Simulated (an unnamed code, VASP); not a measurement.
## One calculation of Hf31SiO63, two programs

```xyz
95
Lattice="7.2095 7.2095 0.0000 -7.2095 7.2095 0.0000 0.0000 0.0000 10.5294" Properties=species:S:1:pos:R:3 pbc="T T T"
Hf   -1.6328    2.0194    2.7757
Hf    2.0825    1.9155    2.8182
Hf   -0.2539    0.3793    0.0080
Hf   -0.2774    3.7654   -0.0293
Hf   -1.9250    1.6103    7.7129
Hf    1.5614    1.6739    7.8910
Hf    0.0597   -0.1604    5.2519
Hf    0.2069    3.5161    5.2643
Hf   -5.1959    5.6522    2.7968
Hf   -1.4814    5.4932    2.7498
Hf   -3.8899    3.9611    0.0036
Hf   -3.9196    7.3944    0.0412
Hf   -5.5975    5.1331    7.7035
Hf   -2.1052    5.3009    8.0080
Hf   -3.5355    3.4783    5.2234
Hf   -3.2541    7.0535    5.2902
Hf    1.9247    5.6041    2.5437
Hf    5.4727    5.7441    2.5057
Hf    3.5462    3.7395    0.0499
Hf    3.5280    7.5065   -0.0318
Hf    1.6907    5.2982    8.1218
Hf    5.3548    5.0767    7.7141
Hf    3.9440    3.2460    5.2689
Hf    3.6469    6.9151    5.2707
Hf   -1.6074    9.2585    2.4681
Hf    1.8677    9.3517    2.4382
Hf   -0.1020    7.3412    0.0334
Hf   -0.1185   11.1444   -0.0474
Hf   -2.0397    8.8190    8.1257
Hf    1.7165    8.6740    7.8062
Hf    0.1497   10.3643    5.2319
O     0.1917    1.8623    3.7044
O     0.2757    4.8619    3.5423
O    -1.7050    3.5319    4.3404
O     2.1090    3.2723    4.4873
O    -1.8575    3.7660    1.6686
O     2.2195    3.6599    1.8246
O    -0.0635    2.0700    1.1084
O     0.1232    5.4628    1.0295
O    -0.2356    2.0463    8.9323
O    -0.2249    5.4698    8.8652
O    -2.0995    3.8726    9.5968
O     1.6500    3.8359    9.7467
O    -1.8478    3.6252    6.9142
O     1.4355    3.6249    7.0179
O    -0.1114    1.7065    6.2764
O    -3.3414    5.5333    3.7252
O    -3.2235    8.7525    3.7665
O    -5.2128    7.1629    4.4179
O    -1.2485    6.8232    4.5392
O    -5.4009    7.4075    1.7067
O    -1.4098    7.2960    1.8296
O    -3.6779    5.6574    1.1133
O    -3.4089    9.0558    1.1153
O    -3.9425    5.5741    8.9615
O    -3.8674    9.1005    9.0264
O    -5.6928    7.5046    9.5977
O    -2.0186    7.3029    9.7204
O    -5.7831    7.0725    7.0239
O    -2.0267    7.0857    7.0270
O    -3.7798    5.2896    6.3259
O    -3.7308    8.8451    6.4444
O     3.6999    5.5789    3.5534
O     3.5795    9.2299    3.5069
O     1.6769    6.8695    4.3998
O     5.4251    7.3644    4.2042
O     1.7714    7.4387    1.6428
O     5.2188    7.5748    1.5476
O     3.5593    5.6401    0.8970
O     3.2904    9.3219    0.8253
O     3.6433    5.1020    8.8078
O     3.5051    8.9643    8.7578
O     1.7617    7.0880    9.5377
O     5.2881    7.3571    9.4217
O     2.3388    6.9065    7.0085
O     5.4310    6.9631    6.8141
O     3.9129    5.0485    6.1210
O     3.7758    8.8714    6.1117
O     0.1610    9.1554    3.5082
O     0.0543   13.0045    3.4489
O    -1.6143   10.7686    4.1345
O     1.8533   11.0191    4.1761
O    -1.8141   11.0755    1.5273
O     1.6188   11.2055    1.5249
O    -0.0402    9.2437    0.8607
O    -0.3093   12.9586    0.8274
O    -0.0736    8.6358    8.7532
O    -0.1312   12.5162    8.7706
O    -1.8165   10.6235    9.4468
O     1.6352   10.8430    9.4006
O    -1.5710   10.3718    6.7799
O     1.7278   10.4839    6.7649
O     0.3514    8.3908    6.0498
O     0.0328   12.3349    6.0858
Si    0.2595    6.7664    5.4175
```

Alike in both runs: task single point; functional r2SCAN; k mesh 1 × 1 × 1; occupations fermi-dirac, width 0.01 eV; no spin polarisation.

```csv
,VASP,unnamed code
version,VASP 6.6.1,unnamed code
potentials or method,"VASP PAW PBE potentials, release 64 (Hf_pv, O, Si)",plane-wave PAW DFT
plane-wave cutoff (eV),580,500
valence electrons in the cell,692,1188
```

The unnamed code gave:

```
gap on the k mesh at the Fermi level (eV) : 3.04
rms of the force components (eV/Å)        : 0.056
```

Task: What did VASP give for the same quantities?

Result: gap on the k mesh at the Fermi level (eV): 3.03; rms of the force components (eV/Å): 0.089.

VASP's potentials were made for PBE, not for r2SCAN. The functional is the same, so the differences come from potentials, cutoffs and numerics. VASP's potentials hold 692 valence electrons a cell and the unnamed code's 1188, so a difference there can come from the potentials and not from the codes.

The k mesh is coarse, so the values compare programs but aren't converged. Spin-orbit coupling is off throughout.

Run times:

- unnamed code: 6.4 s of wall time on 1 NVIDIA H100 GPU, with 5 threads of an AMD EPYC 7R13 (Zen 3).

Each time is that of a single run on a host shared with other jobs, which can slow it. A time includes anything else that the run computed. The unnamed code was a development build. These times show the scale of the cost.
